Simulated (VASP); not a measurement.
## W: elastic constants with PBE

The system is W.

```xyz
1
Lattice="-1.5786 1.5786 1.5786 1.5786 -1.5786 1.5786 1.5786 1.5786 -1.5786" Properties=species:S:1:pos:R:3 pbc="T T T"
W     0.0000    0.0000    0.0000
```

* Program: VASP 6.6.1
* Task: elastic constants
* Functional: PBE
* Potentials or basis: VASP PAW PBE potentials, release 64 (W_sv)
* Cutoff: 600 eV
* k mesh: 20 × 20 × 20
* Occupations: fermi-dirac, width 0.15 eV
* Spin: no spin polarisation
* Dipole correction: no
* Ions in elastic constants: relaxed
* Further INCAR settings: ALGO = Normal; EDIFF = 1e-08; NBANDS = 13; IBRION = 6; POTIM = 0.015; NSW = 1; ISIF = 3

```yaml
Elastic_constants_C11_C12_C44: 567, 228, 160 GPa
Voigt_bulk_modulus: 341 GPa
```

Elastic tensor in Voigt notation (GPa, in the Cartesian axes of the cell as first typed):
```
567 228 228   0   0   0
228 567 228   0   0   0
228 228 567   0   0   0
  0   0   0 160   0   0
  0   0   0   0 160   0
  0   0   0   0   0 160
```

Clamped-ion elastic tensor (GPa):
```
567 228 228   0   0   0
228 567 228   0   0   0
228 228 567   0   0   0
  0   0   0 160   0   0
  0   0   0   0 160   0
  0   0   0   0   0 160
```

Run time: 25 min on 1 thread of AMD EPYC 9R45 96-Core Processor (Zen 5), on a shared host, peak memory 0.86 GiB.

Note on the elastic constants: the cell is under a pressure of 8.7 GPa, the mean of the first three numbers on OUTCAR's first "in kB" line. With IBRION = 6, VASP's tables follow a convention in which the nine constants of the upper-left block (C11, C12, …, C33) lack the cell's pressure, while stability, moduli and sound speeds follow from the slopes of stress against strain, which include it. So 8.7 GPa was added to those nine, and the others, such as C44, are unchanged. That makes C11 567 GPa in place of 559, and the Voigt bulk modulus 341 GPa in place of 332.

Caveat: the cell is under stress, which shifts elastic constants.
